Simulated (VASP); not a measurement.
Set up this calculation in VASP 6.6.1, as the native input.

| Quantity | Value |
| --- | --- |
| Task | single point |
| Functional | r2SCAN |
| Potentials or basis | VASP PAW PBE potentials, release 64 (Al, N) |
| Cutoff | 580 eV |
| k mesh | 12 × 12 × 1 |
| Occupations | gaussian, width 0.01 eV |
| Spin | no spin polarisation |
| Dipole correction | yes |
| Further INCAR settings | ALGO = Normal; EDIFF = 1e-06; NBANDS = 11 |

AlN, a slab with vacuum:

```
Al N
1.0
     3.10424    0.00000    0.00000
    -1.55212    2.68835    0.00000
     0.00000    0.00000   24.60000
Al N
1 1
Direct
  0.33333 0.66667 0.33333
  0.66667 0.33333 0.33333
```

One way to write it, as run:

POSCAR

```
AlN
1.0
    3.1042354175      0.0000000000      0.0000000000
   -1.5521177087      2.6883467309      0.0000000000
    0.0000000000      0.0000000000     24.6000000000
Al N
1 1
Direct
    0.3333333333      0.6666666667      0.3333333333
    0.6666666667      0.3333333333      0.3333333333
```

INCAR.step1

```
PREC     = Accurate       # precision mode
ENCUT    = 580            # plane-wave cutoff, eV
ISMEAR   = 0              # smearing method
SIGMA    = 0.01           # smearing width, eV
LREAL    = F              # projectors in reciprocal space
LASPH    = T              # aspherical terms in the spheres
NELM     = 120            # most SCF steps
LDIPOL   = T            
IDIPOL   = 3            
DIPOL    = 0.5 0.5 0.333
NBANDS   = 11             # bands
GGA      = PE             # functional
ALGO     = Normal         # electronic algorithm
EDIFF    = 1E-5           # SCF threshold, eV
LWAVE    = T              # write WAVECAR
LCHARG   = F              # write CHGCAR
GGA_COMPAT= F            
NELMDL   = -8
```

INCAR.step2

```
PREC     = Accurate       # precision mode
ENCUT    = 580            # plane-wave cutoff, eV
EDIFF    = 1E-6           # SCF threshold, eV
ISMEAR   = 0              # smearing method
SIGMA    = 0.01           # smearing width, eV
LREAL    = F              # projectors in reciprocal space
LASPH    = T              # aspherical terms in the spheres
NELM     = 120            # most SCF steps
ALGO     = Normal         # electronic algorithm
ISIF     = 2              # what is computed and relaxed
LWAVE    = F              # write WAVECAR
LCHARG   = T              # write CHGCAR
LDIPOL   = T            
IDIPOL   = 3            
DIPOL    = 0.5 0.5 0.333
METAGGA  = R2SCAN         # meta-GGA
LMIXTAU  = T            
LELF     = T              # ELF
LVHAR    = T            
LVACPOTAV= T            
NBANDS   = 11             # bands
ISTART   = 1            
GGA_COMPAT= F
```

KPOINTS

```
Automatic mesh
0
Gamma
  12 12 1
```

Potentials or basis: VASP PAW PBE potentials, release 64 (Al, N).

Launch:

```bash
$ cat potpaw_PBE.64/Al/POTCAR potpaw_PBE.64/N/POTCAR > POTCAR
$ cp INCAR.step1 INCAR
$ mpirun -np 1 vasp_std > vasp.out
$ cp INCAR.step2 INCAR
$ mpirun -np 1 vasp_std > vasp.out
```

Results of the run:

| Quantity | Value |
| --- | --- |
| Band gap on the k mesh | 3.47 eV, indirect (least direct gap 4.17 eV) |

Wall time 6.8 min on 1 thread of Intel Xeon 8259CL, on a shared host, peak memory 0.39 GiB.
